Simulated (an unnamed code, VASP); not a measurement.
**Ta2N in VASP and in the unnamed code**

File INCAR:

```
  ALGO = Normal
  EDIFF = 1E-6
  ENCUT = 520
  GGA = PE
  ISIF = 2
  ISMEAR = 0
  LASPH = T
  LCHARG = F
  LREAL = F
  LWAVE = F
  NBANDS = 50
  NELM = 80
  PREC = Accurate
  SIGMA = 0.15
```

File KPOINTS:

```
k-points
0
Gamma
  9 9 8
```

Contents of POSCAR:

```
Ta2N
1.0
    5.4639445277      0.0000000000      0.0000000000
   -2.7319722638      4.7319147659      0.0000000000
    0.0000000000      0.0000000000      4.6875180103
Ta N
6 3
Direct
    0.6670723593      0.6670723593      0.7528547364
    0.0000000000      0.3329276407      0.7528547364
    0.3329276407      0.0000000000      0.7528547364
    0.3329276407      0.3329276407      0.2471452636
    0.0000000000      0.6670723593      0.2471452636
    0.6670723593      0.0000000000      0.2471452636
    0.6666666667      0.3333333333      0.5000000000
    0.3333333333      0.6666666667      0.5000000000
    0.0000000000      0.0000000000      0.0000000000
```

Input for the unnamed code:

```yaml
crystal:
  lattice:
    - [5.4639445277, 0.0, 0.0]
    - [-2.7319722638, 4.7319147659, 0.0]
    - [0.0, 0.0, 4.6875180103]
  atoms:
    - { symbol: Ta, position: [0.6670723593, 0.6670723593, 0.7528547364] }
    - { symbol: Ta, position: [0.0, 0.3329276407, 0.7528547364] }
    - { symbol: Ta, position: [0.3329276407, 0.0, 0.7528547364] }
    - { symbol: Ta, position: [0.3329276407, 0.3329276407, 0.2471452636] }
    - { symbol: Ta, position: [0.0, 0.6670723593, 0.2471452636] }
    - { symbol: Ta, position: [0.6670723593, 0.0, 0.2471452636] }
    - { symbol: "N", position: [0.6666666667, 0.3333333333, 0.5] }
    - { symbol: "N", position: [0.3333333333, 0.6666666667, 0.5] }
    - { symbol: "N", position: [0.0, 0.0, 0.0] }
basis:
  ecutwfc: 520.0
kpoints:
  mp_grid: { grid: [9, 9, 8] }
hamiltonian:
  xc: pbe
  pseudopotentials: { kind: paw, paw: { folder: soft_1 } }
scf:
  occupations: { method: gaussian, width: 0.15 }
output:
  forces: true
  stress: true
  eigenvalues: true
```

Alike in both runs: task single point; functional PBE; k mesh 9 × 9 × 8; occupations gaussian, width 0.15 eV; no spin polarisation.

|  | VASP | unnamed code |
| --- | --- | --- |
| version | VASP 6.6.1 | unnamed code |
| potentials or method | VASP PAW PBE potentials, release 64 (Ta_pv, N) | scalar-relativistic, plane waves, PAW |
| plane-wave cutoff (eV) | 520 | 520 |
| valence electrons in the cell | 81 | 93 |

|  | VASP | unnamed code | unnamed code less VASP |
| --- | --- | --- | --- |
| gap on the k mesh at the Fermi level (eV) | none | none | - |
| pressure (GPa) | 1.6 | 1.1 | -0.47 |
| traceless stress, the component that is largest in VASP (GPa) | 15.74 | 15.84 | +0.099 |
| rms of the force components (eV/Å) | 0.044 | 0.052 | +0.0075 |

Atom by atom the forces differ by 0.008 eV/Å (rms over components). A gap of «none» marks a metal or a gap that the smearing closes. With one functional, cell and mesh, what is left measures potentials, basis and numerics. VASP's potentials hold 81 valence electrons a cell and the unnamed code's 93, so a difference there can come from the potentials and not from the codes.

Spin-orbit coupling is off throughout.

Time and hardware:

|  | VASP | unnamed code |
| --- | --- | --- |
| wall time | not given | 7.6 s |
| run on | 1 core | 4 threads |
| processor | Intel Xeon 8259CL | AMD EPYC 7B13 (Zen 3) |
| launch command | `mpirun -np 1 vasp_std > vasp.out` | `dft run input.yaml --threads 4 --pin off --max-ram 8192MiB --backend cpu --events-out ev --progress --plain --runs-dir out` |

Each run was timed once on a shared host, so it is rough. A time includes anything else that the run computed. The unnamed code was a development build.
